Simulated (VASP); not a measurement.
Sn2As3, 10 atoms in the cell. The structure is tetragonal, space group P4/mbm (No. 127). Conventional cell: a = 8.115 Å, b = 8.115 Å, c = 4.077 Å, α = 90.00°, β = 90.00°, γ = 90.00°. Within 3.6 Å of Sn (site symmetry m2m) lie 1 Sn at 2.75 Å and 8 As at 3.07 to 3.23 Å. Within 4.3 Å of As (site symmetry 4/m) lie 4 Sn at 3.23 Å and 10 As at 3.61 to 4.08 Å. Within 4.3 Å of As (site symmetry m2m) lie 6 Sn at 3.07 to 3.21 Å and 11 As at 3.61 to 4.21 Å. 

| Item | Value |
| --- | --- |
| Program | VASP 6.6.1 |
| Task | relaxation of cell and atoms |
| Functional | PBE |
| Potentials or basis | VASP PAW PBE potentials, release 64 (Sn_d, As) |
| Cutoff | 600 eV |
| k mesh | 2 × 2 × 4 |
| Occupations | gaussian, width 0.1 eV |
| Spin | no spin polarisation |
| Dipole correction | no |
| Further INCAR settings | ALGO = Normal; EDIFF = 1e-07; IBRION = 2; EDIFFG = -0.04; NSW = 90; ISIF = 3 |

Potentials or basis: VASP PAW PBE potentials, release 64 (Sn_d, As).

Launch:

```console
$ cat potpaw_PBE.64/Sn_d/POTCAR potpaw_PBE.64/As/POTCAR > POTCAR
$ mpirun -np 1 vasp_std > vasp.out
```

Hardware: 1 thread of Intel(R) Xeon(R) 6975P-C (Granite Rapids), with other jobs on the host.

Q: How long does it take, and how much memory?

A: It took 42 min on 1 thread of Intel(R) Xeon(R) 6975P-C (Granite Rapids) (shared host), peak memory 0.5 GiB. Counts: scf iterations 289, k points 9, ion steps 31.
